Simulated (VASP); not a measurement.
Set up this calculation in VASP 6.6.1, as the native input.

* Task: single point
* Functional: PBEsol
* Potentials or basis: VASP PAW PBE potentials, release 64 (In_d, Se)
* Cutoff: 500 eV
* k mesh: 10 × 10 × 4
* Occupations: gaussian, width 0.15 eV
* Spin: no spin polarisation
* Dipole correction: no
* Further INCAR settings: ALGO = Normal; EDIFF = 1e-06; NBANDS = 34

The structure of InSe2 lies in POSCAR:

```
InSe2
1.0
    3.8326248902      0.0000000000      0.0000000000
    0.0000000000      3.8326248902      0.0000000000
    0.0000000000      0.0000000000      9.3391386540
In Se
2 4
Direct
    0.0690665729      0.5000000000      0.7051305665
    0.5690665729      0.0000000000      0.2948694335
    0.0561329767      0.5000000000      0.3669976376
    0.5561329767      0.0000000000      0.6330023624
   -0.1565506715      0.0000000000      0.0077094904
    0.3434493285      0.5000000000     -0.0077094904
```

This cell differs from its parent crystal: atoms displaced along several vibrational modes.

These files were run (other wordings do the same):

INCAR

```
SYSTEM = InSe2
PREC     = Accurate       ! precision mode
ENCUT    = 500            ! plane-wave cutoff, eV
EDIFF    = 1E-6           ! SCF threshold, eV
ISMEAR   = 0              ! smearing method
SIGMA    = 0.15           ! smearing width, eV
LREAL    = .FALSE.        ! projectors in reciprocal space
LASPH    = .TRUE.         ! aspherical terms in the spheres
NELM     = 120            ! most SCF steps
ALGO     = Normal         ! electronic algorithm
ISIF     = 2              ! what is computed and relaxed
LWAVE    = .FALSE.        ! write WAVECAR
LCHARG   = .FALSE.        ! write CHGCAR
GGA      = PS             ! functional
NBANDS   = 34             ! bands
GGA_COMPAT= .FALSE.
```

KPOINTS

```
Automatic mesh
0
G
  10 10 4
  0 0 0
```

Potentials or basis: VASP PAW PBE potentials, release 64 (In_d, Se).

The run is started by

```sh
$ cat potpaw_PBE.64/In_d/POTCAR potpaw_PBE.64/Se/POTCAR > POTCAR
$ mpirun -np 1 vasp_std > vasp.out
```

It gave:

```yaml
Pressure: 1.0 GPa
Largest_force: 0.229 eV/Å
Band_gap_on_the_k_mesh: zero (bands 25 and 26 overlap by 1.95 eV)
```

Caveat: the cell differs from its parent crystal (atoms displaced along several vibrational modes); the PAW data sets were made with another functional, which shifts forces and pressure a little; spin-orbit coupling is left out, which moves the levels of the heavy elements.

Run time: 6.9 min on 1 thread of Oxide Virtual Turin-like Processor (shared host), peak memory 0.45 GiB.
